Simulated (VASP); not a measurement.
# Ag (Fm-3m) in VASP: notebook, part 2 of 2

VASP 6.6.1. Earlier steps stand in the parts before.

### Step 3. Single point, r2SCAN (strain -0.025 along x and y, -0.025 along z)

POSCAR

```
Ag
1.0
    0.0000000000      1.9920225000      1.9920225000
    1.9920225000      0.0000000000      1.9920225000
    1.9920225000      1.9920225000      0.0000000000
Ag
1
Direct
    0.0000000000      0.0000000000      0.0000000000
```

INCAR.step1

```
  PREC = Accurate
  ENCUT = 520
  ISMEAR = 0
  SIGMA = 0.15
  LREAL = F
  LASPH = T
  NELM = 100
  NBANDS = 12
  GGA = PE
  ALGO = Normal
  EDIFF = 1E-4
  LWAVE = T
  LCHARG = F
```

INCAR.step2

```
  PREC = Accurate
  ENCUT = 520
  EDIFF = 1E-6
  ISMEAR = 0
  SIGMA = 0.15
  LREAL = F
  LASPH = T
  NELM = 100
  ALGO = Normal
  ISIF = 2
  LWAVE = F
  LCHARG = T
  METAGGA = R2SCAN
  LMIXTAU = T
  LELF = T
  LVHAR = T
  NBANDS = 12
  ISTART = 1
```

KPOINTS

```
regular mesh
0
Gamma
  20 20 20
```

Potentials or basis: VASP PAW PBE potentials, release 64 (Ag).

The run is started by

```sh
> cat potpaw_PBE.64/Ag/POTCAR > POTCAR
> cp INCAR.step1 INCAR
> mpirun -np 1 vasp_std > vasp.out
> cp INCAR.step2 INCAR
> mpirun -np 1 vasp_std > vasp.out
```

OUTCAR:

```text
PREC = Accurate
   ENCUT = 520
   EDIFF = 1E-6
   ISMEAR = 0
   LREAL = F
   LASPH = T
   NELM = 100
   ISIF = 2
   METAGGA = R2SCAN
   ISTART = 1

 ion  position               nearest neighbor table
   1  0.000  0.000  0.000-

  LATTYP: Found a face centered cubic cell.
 ALAT       =     3.9840450000

  Lattice vectors:

 A1 = (   0.0000000000,   1.9920225000,   1.9920225000)
 A2 = (   1.9920225000,   0.0000000000,   1.9920225000)
 A3 = (   1.9920225000,   1.9920225000,   0.0000000000)

Analysis of symmetry for initial positions (statically):
=====================================================================
 Subroutine PRICEL returns:
 Original cell was already a primitive cell.

 Routine SETGRP: Setting up the symmetry group for a
 face centered cubic supercell.

 Subroutine GETGRP returns: Found 48 space group operations
 (whereof 48 operations were pure point group operations)
 out of a pool of 48 trial point group operations.

The static configuration has the point symmetry O_h .

Analysis of symmetry for dynamics (positions and initial velocities):
=====================================================================
 Subroutine PRICEL returns:
 Original cell was already a primitive cell.

 Routine SETGRP: Setting up the symmetry group for a
 face centered cubic supercell.

 Subroutine GETGRP returns: Found 48 space group operations
 (whereof 48 operations were pure point group operations)
 out of a pool of 48 trial point group operations.

The dynamic configuration has the point symmetry O_h .

 Subroutine INISYM returns: Found 48 space group operations
 (whereof 48 operations are pure point group operations),
 and found     1 'primitive' translations

----------------------------------------------------------------------------------------

                                     Primitive cell

  volume of cell :      15.8093

  direct lattice vectors                    reciprocal lattice vectors
     0.000000000  1.992022500  1.992022500    -0.251001181  0.251001181  0.251001181
     1.992022500  0.000000000  1.992022500     0.251001181 -0.251001181  0.251001181
     1.992022500  1.992022500  0.000000000     0.251001181  0.251001181 -0.251001181

  length of vectors
     2.817145236  2.817145236  2.817145236     0.434746798  0.434746798  0.434746798

  position of ions in fractional coordinates (direct lattice)
     0.000000000  0.000000000  0.000000000

  ion indices of the primitive-cell ions
   primitive index   ion index
                 1           1

----------------------------------------------------------------------------------------

 KPOINTS: regular mesh

Automatic generation of k-mesh.
 Grid dimensions read from file:
 generate k-points for:   20   20   20

 Generating k-lattice:

  Cartesian coordinates                     Fractional coordinates (reciprocal lattice)
    -0.012550059  0.012550059  0.012550059     0.050000000  0.000000000  0.000000000
     0.012550059 -0.012550059  0.012550059     0.000000000  0.050000000  0.000000000
     0.012550059  0.012550059 -0.012550059     0.000000000  0.000000000  0.050000000

  Length of vectors
     0.021737340  0.021737340  0.021737340

  Shift w.r.t. Gamma in fractional coordinates (k-lattice)
     0.000000000  0.000000000  0.000000000

 Subroutine IBZKPT returns following result:
 ===========================================

 Found    256 irreducible k-points:

 Following reciprocal coordinates:
            Coordinates               Weight
  0.000000  0.000000  0.000000      1.000000
  0.050000  0.000000  0.000000      8.000000
  0.100000  0.000000  0.000000      8.000000
  0.150000  0.000000  0.000000      8.000000
  0.200000  0.000000  0.000000      8.000000
  0.250000  0.000000  0.000000      8.000000
[... 16 lines left out ...]
 -0.400000  0.050000  0.000000     24.000000
 -0.350000  0.050000  0.000000     24.000000
 [... further k-points ...]
   k-points           NKPTS =    256   k-points in BZ     NKDIM =    256   number of bands    NBANDS=     12
   number of dos      NEDOS =    301   number of ions     NIONS =      1
   total plane-waves  NPLWV =  13824
   dimension x,y,z NGX =    24 NGY =   24 NGZ =   24
   dimension x,y,z NGXF=    48 NGYF=   48 NGZF=   48
   ions per type =               1
   NGX,Y,Z   is equivalent  to a cutoff of  14.16, 14.16, 14.16 a.u.
   NGXF,Y,Z  is equivalent  to a cutoff of  28.33, 28.33, 28.33 a.u.
 SYSTEM =  unknown system
   PREC   = accura    normal or accurate (medium, high low for compatibility)
   ISTART =      1    job   : 0-new  1-cont  2-samecut
   ICHARG =      0    charge: 1-file 2-atom 10-const
   ISPIN  =      1    spin polarized calculation?
   LNONCOLLINEAR =      F non collinear calculations
   LSORBIT =      F    spin-orbit coupling
   LASPH  =      T    aspherical Exc in radial PAW
   ENCUT  =  520.0 eV  38.22 Ry    6.18 a.u.   5.24  5.24  5.24*2*pi/ulx,y,z
   NELM   =    100;   NELMIN=  2; NELMDL=  0     # of ELM steps
   EDIFF  = 0.1E-05   stopping-criterion for ELM
   LREAL  =      F    real-space projection
   EDIFFG = 0.1E-04   stopping-criterion for IOM
   NSW    =      0    number of steps for IOM
   IBRION =     -1    ionic relax: 0-MD 1-quasi-New 2-CG
   NFREE  =      0    steps in history (QN), initial steepest desc. (CG)
   ISIF   =      2    stress and relaxation
   ISYM   =      2    0-nonsym 1-usesym 2-fastsym
   POTIM  = 0.5000    time-step for ionic-motion
   TEBEG  =    0.0;   TEEND  =   0.0 temperature during run
   PSTRESS=    0.0 pullay stress
   NELECT =      11.0000    total number of electrons
   NUPDOWN=      -1.0000    fix difference up-down
   EMIN   =  10.00;   EMAX   =-10.00  energy-range for DOS
   EFERMI =   0.00;   METHOD = LEGACY
   ISMEAR =     0;   SIGMA  =   0.15  broadening in eV -4-tet -1-fermi 0-gaus
   EFERMI_NEDOS =   21; number of points for ismear=-14 and -15
   IALGO  =     38    algorithm
   IMIX   =      4    mixing-type and parameters
     AMIX     =   0.40;   BMIX     =  1.00
     AMIX_MAG =   1.60;   BMIX_MAG =  1.00
  volume/ion in A,a.u.               =      15.81       106.69
  Fermi-wavevector in a.u.,A,eV,Ry     =   1.450668  2.741366 28.632629  2.104439
  Thomas-Fermi vector in A             =   2.568254
   LORBIT       =      0    0 simple, 1 ext, 2 COOP (PROOUT), +10 PAW based schemes
   METAGGA = R2SCAN    functional components
   LHFCALC =     F    Hartree Fock is set to
   AEXX    =    0.0000 exact exchange contribution
   IVDW    =     0    specifies the selected vdW correction
   LEPSILON=     F    determine dielectric tensor
   LRPA    =     F    only Hartree local field effects (RPA)
 non-spin polarized calculation
 Gauss-broadening in eV      SIGMA  =   0.15
  energy-cutoff  :      520.00
  volume of cell :       15.81
 maximum number of plane-waves:       444
 NGX is ok and might be reduce to    24
   NGX = 11   NGY = 11   NGZ = 11

 number of electron      11.0000001 magnetization

 Free energy of the ion-electron system (eV)
  ---------------------------------------------------
  ext. energy  EPLUGINS =         0.00000000
  ---------------------------------------------------
  free energy    TOTEN  =       -21.30896187 eV

  energy without entropy =      -21.30678664  energy(sigma->0) =      -21.30787426

 E-fermi :   9.5426     XC(G=0): -13.5050

 val. band max:        9.5160642662   @ k =   0.5000   0.3500   0.1500
 cond. band min:       9.5872971108   @ k =   0.5000   0.1000   0.0000
 fundamental gap:      0.0712328447
 Fermi energy:         9.5426253002

 k-point     1 :       0.0000    0.0000    0.0000
  band No.  band energies     occupation
      1       0.9638      2.00000
      2       4.0865      2.00000
      3       4.0865      2.00000
      4       4.0865      2.00000
      5       5.2834      2.00000
      6       5.2834      2.00000
      7      26.3434      0.00000
      8      30.5536      0.00000
      9      30.5536      0.00000
     10      30.5536      0.00000
     11      35.6990      0.00000
     12      37.3176      0.00000
[... 331 lines left out ...]
 k-point    24 :      -0.3500    0.0500    0.0000
  band No.  band energies     occupation
      1       2.4538      2.00000
      2       4.1408      2.00000
      3       4.1877      2.00000
      4       5.6602      2.00000
      5       5.8030      2.00000
      6       6.9623      2.00000
      7      17.0891      0.00000
      8      26.0173      0.00000
      9      28.6620      0.00000
     10      30.4404      0.00000
     11      34.0904      0.00000
     12      34.3006      0.00000

 [... further k-points ...]

------------------------ aborting loop because EDIFF is reached ----------------------------------------

  FORCE on cell =-STRESS in cart. coord.  units (eV):
  Direction    XX          YY          ZZ          XY          YZ          ZX
  --------------------------------------------------------------------------------------
  -------------------------------------------------------------------------------------
  Total        1.2093957      1.2093957      1.2093957      0.0000000      0.0000000     -0.0000000
  in kB      122.5649462    122.5649462    122.5649462      0.0000000      0.0000000     -0.0000000
  external PRESSURE =     122.5649462 kB  Pullay stress =       0.0000000 kB

 VOLUME and BASIS-vectors are now :
 -----------------------------------------------------------------------------
  energy-cutoff  :      520.00
  volume of cell :       15.81
      direct lattice vectors                 reciprocal lattice vectors
     0.000000000  1.992022500  1.992022500    -0.251001181  0.251001181  0.251001181
     1.992022500  0.000000000  1.992022500     0.251001181 -0.251001181  0.251001181
     1.992022500  1.992022500  0.000000000     0.251001181  0.251001181 -0.251001181

 POSITION                                       TOTAL-FORCE (eV/Angst)
 -----------------------------------------------------------------------------------
      0.00000      0.00000      0.00000         0.000000     -0.000000      0.000000
 -----------------------------------------------------------------------------------
    total drift:                               -0.000000     -0.000000     -0.000000

  FREE ENERGIE OF THE ION-ELECTRON SYSTEM (eV)
  ---------------------------------------------------
  free  energy   TOTEN  =       -21.3089618722 eV

  energy  without entropy=      -21.3067866408  energy(sigma->0) =      -21.30787426
```

OUTCAR.step1:

```text
PREC = Accurate
   ENCUT = 520
   ISMEAR = 0
   LREAL = F
   LASPH = T
[... 576 lines left out ...]

 POSITION                                       TOTAL-FORCE (eV/Angst)
 -----------------------------------------------------------------------------------
      0.00000      0.00000      0.00000         0.000000      0.000000      0.000000
 -----------------------------------------------------------------------------------
    total drift:                               -0.000000      0.000000     -0.000000

  FREE ENERGIE OF THE ION-ELECTRON SYSTEM (eV)
  ---------------------------------------------------
  free  energy   TOTEN  =        -2.6359211956 eV

  energy  without entropy=       -2.6335245399  energy(sigma->0) =       -2.63472287
```

OSZICAR.step1:

```text
N       E                     dE             d eps       ncg     rms          rms(c)
DAV:   1     0.528770521978E+02    0.52877E+02   -0.55700E+03  6208   0.841E+02
DAV:   2    -0.208258682072E+01   -0.54960E+02   -0.52138E+02  7220   0.199E+02
DAV:   3    -0.290949150756E+01   -0.82690E+00   -0.82645E+00  7156   0.255E+01
DAV:   4    -0.291193440088E+01   -0.24429E-02   -0.24428E-02  7236   0.145E+00
DAV:   5    -0.291195222193E+01   -0.17821E-04   -0.17821E-04  7012   0.111E-01    0.647E+00
DAV:   6    -0.265196906248E+01    0.25998E+00   -0.93076E-01  6856   0.882E+00    0.403E+00
DAV:   7    -0.263962448139E+01    0.12345E-01   -0.16776E-02  7156   0.121E+00    0.216E+00
DAV:   8    -0.263591639128E+01    0.37081E-02   -0.72868E-04  6996   0.197E-01    0.117E-01
DAV:   9    -0.263592119564E+01   -0.48044E-05   -0.75482E-06  4008   0.232E-02
   1 F= -.26359212E+01 E0= -.26347229E+01  d E =-.239666E-02
```

It took 2.2 min on 1 thread of AMD EPYC 9R45 (Zen 5), shared host; peak memory 0.15 GiB.

Results:

```
Free energy            : -21.3090 eV
Pressure               : 12.3 GPa
Band gap on the k mesh : zero (an odd number of electrons rules out a gap without spin polarisation)
```

Levels at points of the mesh, in eV from the Fermi level:
| k point | band 3 | band 4 | band 5 | band 6 | band 7 | band 8 | band 9 | band 10 |
| --- | --- | --- | --- | --- | --- | --- | --- | --- |
| (0.00, 0.00, 0.00) | -5.46 | -5.46 | -4.26 | -4.26 | 16.80 | 21.01 | 21.01 | 21.01 |
| (0.50, 0.00, 0.00) | -5.49 | -3.33 | -3.33 | -0.58 | 4.15 | 16.05 | 19.44 | 19.44 |
| (0.50, 0.50, 0.00) | -3.37 | -3.08 | -3.08 | 1.64 | 7.60 | 11.54 | 11.54 | 18.63 |

Caveat: the cell differs from its parent crystal (strain -0.025 along x and y, -0.025 along z); the cell stands under pressure; the PAW data sets were made with another functional, which shifts forces and pressure a little.

The gap in the log of VASP goes by the Fermi energy; the results here count the filled bands.